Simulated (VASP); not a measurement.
CaB15N15 (a cell with a defect), 31 atoms in the cell. The cell holds a defect, 31 atoms: a = 6.277 Å, b = 6.277 Å, c = 6.277 Å, α = 109.47°, β = 109.47°, γ = 109.47°. 

- Program: VASP 6.6.1
- Task: electric field gradients
- Functional: PBE
- Potentials or basis: VASP PAW PBE potentials, release 64 (B, Ca_sv, N)
- Cutoff: 520 eV
- k mesh: 1 × 1 × 1, shifted
- Occupations: fermi-dirac, width 0.01 eV
- Spin: collinear spin
- Fixed moment: 1 μB
- Dipole correction: no
- Charge: -1
- Further INCAR settings: ALGO = Normal; EDIFF = 1e-08; NBANDS = 90; NELECT = 131.0

Potentials or basis: VASP PAW PBE potentials, release 64 (B, Ca_sv, N).

The run is started by

```bash
$ cat potpaw_PBE.64/B/POTCAR potpaw_PBE.64/Ca_sv/POTCAR potpaw_PBE.64/N/POTCAR > POTCAR
$ mpirun -np 1 vasp_std > vasp.out
```

Hardware: 1 thread of Intel Xeon 8481C, with other jobs on the host.

Q: Estimate the wall time of this run.

A: It took 2.1 min on 1 thread of Intel Xeon 8481C, with other jobs on the host, peak memory 0.4 GiB. Counts: scf iterations 19, k points 1.
